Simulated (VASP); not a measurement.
# Ir3C: single point with PBE

The system is Ir3C, a slab with vacuum.

```xyz
4
Lattice="2.7368 0.0000 0.0000 0.0000 2.7368 0.0000 0.0000 0.0000 19.1883" Properties=species:S:1:pos:R:3 pbc="T T T"
Ir    1.3684    1.3684    4.0000
Ir    0.0000    0.0000    5.8441
Ir    1.3684    1.3684    7.6883
C     1.8245    2.7368    8.9500
```

```yaml
Program: VASP 6.6.1
Task: single point
Functional: PBE
Potentials_or_basis: VASP PAW PBE potentials, release 64 (Ir, C)
Cutoff: 520 eV
k_mesh: 10 × 10 × 1
Occupations: gaussian, width 0.1 eV
Spin: no spin polarisation
```

| Item | Value |
| --- | --- |
| Largest force | 2.876 eV/Å |
| Band gap on the k mesh | zero (an odd number of electrons rules out a gap without spin polarisation) |

Forces in eV/Å, atoms in the order of the input:
```
Ir  -0.078  0.000  0.023
Ir  -0.207  0.000 -2.869
Ir   0.657  0.000  2.559
C   -0.372  0.000  0.287
```

Levels at points of the mesh, in eV from the Fermi level:
| k point | band 11 | band 12 | band 13 | band 14 | band 15 | band 16 | band 17 | band 18 | band 19 | band 20 |
| --- | --- | --- | --- | --- | --- | --- | --- | --- | --- | --- |
| (0.00, 0.00, 0.00) | -2.36 | -1.83 | -1.47 | -1.43 | -0.42 | 0.15 | 0.29 | 0.53 | 0.79 | 1.69 |
| (0.50, 0.00, 0.00) | -3.26 | -2.74 | -2.09 | -0.83 | 0.12 | 0.21 | 0.41 | 1.45 | 2.20 | 2.26 |
| (0.00, 0.50, 0.00) | -2.84 | -2.47 | -1.65 | -1.09 | -0.45 | 0.25 | 0.28 | 0.71 | 1.93 | 2.24 |
| (0.50, 0.50, 0.00) | -1.04 | -0.35 | -0.07 | 0.42 | 1.14 | 1.25 | 1.86 | 1.87 | 1.95 | 3.77 |

It took 6.8 min on 1 thread of Intel Xeon 8259CL (shared host), peak memory 0.3 GiB.

Caveat: spin-orbit coupling is left out, which moves the levels of the heavy elements.
